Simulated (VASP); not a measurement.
TiSn, 8 atoms in the cell. It takes space group Cm (No. 8, monoclinic). The conventional cell has a = 5.602 Å, b = 8.855 Å, c = 5.602 Å, α = 90.00°, β = 120.00°, γ = 90.00°. Within 3.6 Å of Sn (site symmetry m) lie 6 Ti at 2.74 to 2.80 Å and 6 Sn at 2.74 to 2.80 Å. Sn (site symmetry m) has 4 Sn at 2.74 to 2.80 Å and 8 Ti at 2.74 to 2.80 Å within 3.6 Å. Within 3.6 Å of Sn (site symmetry 1) lie 5 Sn at 2.74 to 2.80 Å and 7 Ti at 2.74 to 2.80 Å. Ti (site symmetry m) has 4 Ti at 2.74 to 2.80 Å and 8 Sn at 2.74 to 2.80 Å within 3.6 Å. Within 3.6 Å of Ti (site symmetry m) lie 6 Sn at 2.74 to 2.80 Å and 6 Ti at 2.74 to 2.80 Å. Ti (site symmetry 1) has 7 Sn at 2.74 to 2.80 Å and 5 Ti at 2.74 to 2.80 Å within 3.6 Å. 

* Program: VASP 6.6.1
* Task: single point
* Functional: PBEsol
* Potentials or basis: VASP PAW PBE potentials, release 64 (Sn_d, Ti_sv)
* Cutoff: 500 eV
* k mesh: 4 × 4 × 4
* Occupations: gaussian, width 0.1 eV
* Spin: no spin polarisation
* Dipole correction: no
* Further INCAR settings: ALGO = Normal; EDIFF = 1e-06; NBANDS = 62

Potentials or basis: VASP PAW PBE potentials, release 64 (Sn_d, Ti_sv).

Run with:

```bash
$ cat potpaw_PBE.64/Sn_d/POTCAR potpaw_PBE.64/Ti_sv/POTCAR > POTCAR
$ mpirun -np 1 vasp_std > vasp.out
```

Hardware: 1 thread of Intel Xeon 8481C, with other jobs on the host.

Question: How long does it take, and how much memory?

Answer: It took 3.8 min on 1 thread of Intel Xeon 8481C, on a shared host, peak memory 0.32 GiB. Counts: scf iterations 16, k points 24.
